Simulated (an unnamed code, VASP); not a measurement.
## CsBr in VASP and in the unnamed code

The input INCAR:

```
ALGO     = Normal         # electronic algorithm
EDIFF    = 1E-6           # SCF threshold, eV
ENCUT    = 500            # plane-wave cutoff, eV
GGA_COMPAT= False        
ISIF     = 2              # what is computed and relaxed
ISMEAR   = 0              # smearing method
LASPH    = True           # aspherical terms in the spheres
LCHARG   = False          # write CHGCAR
LREAL    = False          # projectors in reciprocal space
LWAVE    = False          # write WAVECAR
NBANDS   = 15             # bands
NELM     = 120            # most SCF steps
PREC     = Accurate       # precision mode
SIGMA    = 0.1            # smearing width, eV
```

Contents of KPOINTS:

```
k-points
0
Gamma
  6 6 6
```

POSCAR

```
CsBr
1.0
    4.3256222200      0.0000000000      0.0000000000
    0.0000000000      4.3256222200      0.0000000000
    0.0000000000      0.0000000000      4.3256222200
Cs Br
1 1
Direct
    0.0000000000      0.0000000000      0.0000000000
    0.5000000000      0.5000000000      0.5000000000
```

input.yaml

```yaml
crystal:
  lattice:
    - [4.32562222, 0.0, 0.0]
    - [0.0, 4.32562222, 0.0]
    - [0.0, 0.0, 4.32562222]
  atoms:
    - { symbol: Cs, position: [0.0, 0.0, 0.0] }
    - { symbol: Br, position: [0.5, 0.5, 0.5] }
kpoints:
  mp_grid: { grid: [6, 6, 6] }
scf:
  occupations: { method: gaussian, width: 0.1 }
hamiltonian:
  xc: lda
  pseudopotentials: { kind: all_electron, lapw: { basis_error: 0.001 } }
output:
  forces: true
  stress: true
  eigenvalues: true
```

Alike in both runs: task single point; functional LDA; k mesh 6 × 6 × 6; occupations gaussian, width 0.1 eV; no spin polarisation.

|  | VASP | unnamed code |
| --- | --- | --- |
| version | VASP 6.6.1 | unnamed code |
| potentials or method | VASP PAW LDA potentials, release 64 (Cs_sv, Br), cutoff 500 eV | all-electron LAPW, scalar-relativistic |

|  | VASP | unnamed code | unnamed code less VASP |
| --- | --- | --- | --- |
| gap on the k mesh at the Fermi level (eV) | 4.03 | 4.03 | -0.005 |
| least direct gap on the mesh (eV) | 4.04 | 4.04 | -0.008 |
| pressure (GPa) | -1.9 | -2.0 | -0.05 |

LDA's correlation is that of Perdew and Zunger in VASP and of Perdew and Wang (1992) in the unnamed code. The unnamed code ran all-electron here, and VASP with PAW potentials.

Spin-orbit coupling is off throughout.

Time and hardware:

- unnamed code: 3.9 s of wall time on 1 thread of an Intel Xeon at 2.7 GHz, started by `dft run input.yaml --threads 1 --pin off --max-ram 3072MiB --backend cpu --events-out ev --progress --plain --runs-dir out`.

Each time is that of a single run on a shared host, so it is rough. A run may also have computed things that aren't shown. The unnamed code was a development build. These times show the scale of the cost.
